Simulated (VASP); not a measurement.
GaPt3, 16 atoms in the cell. Symmetry: P4/mbm, No. 127, tetragonal system. Conventional cell: a = 5.501 Å, b = 5.501 Å, c = 7.928 Å, α = 90.00°, β = 90.00°, γ = 90.00°. Ga (site symmetry 2mm) has 12 Pt at 2.52 to 2.96 Å within 3.3 Å. Pt (site symmetry m2m) has 4 Ga at 2.72 to 2.93 Å and 9 Pt at 2.76 to 3.59 Å within 3.6 Å. Within 3.6 Å of Pt (site symmetry 4) lie 4 Ga at 2.75 Å and 8 Pt at 2.79 Å. Within 3.3 Å of Pt (site symmetry m2m) lie 4 Ga at 2.52 to 2.96 Å and 9 Pt at 2.79 to 3.27 Å. 

| Item | Value |
| --- | --- |
| Program | VASP 6.6.1 |
| Task | single point |
| Functional | r2SCAN |
| Potentials or basis | VASP PAW PBE potentials, release 64 (Ga_d, Pt) |
| Cutoff | 550 eV |
| k mesh | 6 × 6 × 5 |
| Occupations | gaussian, width 0.0179 eV |
| Spin | no spin polarisation |
| Dipole correction | no |
| Further INCAR settings | ALGO = Normal; EDIFF = 1e-06; NBANDS = 100 |

Potentials or basis: VASP PAW PBE potentials, release 64 (Ga_d, Pt).

Launch:

```bash
$ cat potpaw_PBE.64/Ga_d/POTCAR potpaw_PBE.64/Pt/POTCAR > POTCAR
$ cp INCAR.step1 INCAR
$ mpirun -np 4 vasp_std > vasp.out
$ cp INCAR.step2 INCAR
$ mpirun -np 4 vasp_std > vasp.out
```

Hardware: 4 MPI ranks on Oxide Virtual Turin-like Processor, on a shared host.

**Question.** How long does it take, and how much memory?

**Answer.** Run time: 22 min on 4 MPI ranks on Oxide Virtual Turin-like Processor, with other jobs on the host, peak memory 0.74 GiB a rank. Counts: k points 30.
